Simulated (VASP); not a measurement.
Set up this calculation in VASP 6.6.1, as the native input.

```yaml
Task: single point
Functional: PBE
Potentials_or_basis: VASP PAW PBE potentials, release 64 (Zr_sv, H)
Cutoff: 520 eV
k_mesh: 4 × 6 × 6
Occupations: gaussian, width 0.2 eV
Spin: no spin polarisation
Dipole_correction: no
Further_INCAR_settings: ALGO = Normal; EDIFF = 1e-07; NBANDS = 47
```

The structure of Zr3H lies in POSCAR:

```
Zr3H
1.0
    0.0000000000      0.0000000000      5.2364109666
    5.6164565043      0.0000000000      0.0000000000
   -2.8082282522      4.8639940120      0.0000000000
Zr H
6 2
Direct
    0.0000000000      0.6704822771      0.6704822771
    0.5000000000      0.6704822771      0.0000000000
    0.5000000000      0.0000000000      0.6704822771
    0.5000000000      0.3295177229      0.3295177229
    0.0000000000      0.0000000000      0.3295177229
    0.0000000000      0.3295177229      0.0000000000
    0.2500000000      0.3333333333      0.6666666667
    0.7500000000      0.6666666667      0.3333333333
```

One way to write it, as run:

INCAR

```
ALGO = Normal ; EDIFF = 1E-7
ENCUT = 520 ; GGA = PE
ISIF = 2 ; ISMEAR = 0
LASPH = T ; LCHARG = T
LELF = T ; LREAL = F
LVHAR = T ; LWAVE = F
NBANDS = 47 ; NELM = 60
PREC = Accurate ; SIGMA = 0.2
```

KPOINTS

```
k-points
0
Gamma
  4 6 6
```

Potentials or basis: VASP PAW PBE potentials, release 64 (Zr_sv, H).

Run with:

```console
$ cat potpaw_PBE.64/Zr_sv/POTCAR potpaw_PBE.64/H/POTCAR > POTCAR
$ mpirun -np 1 vasp_std > vasp.out
```

It gave:

```json
{
  "Pressure": "0.2 GPa",
  "Largest force": "0.015 eV/Å",
  "Band gap on the k mesh": "zero (bands 37 and 38 overlap by 0.86 eV)"
}
```

Run time: 2.9 min on 1 thread of Intel(R) Xeon(R) Platinum 8488C (Sapphire Rapids), on a shared host, peak memory 0.3 GiB.
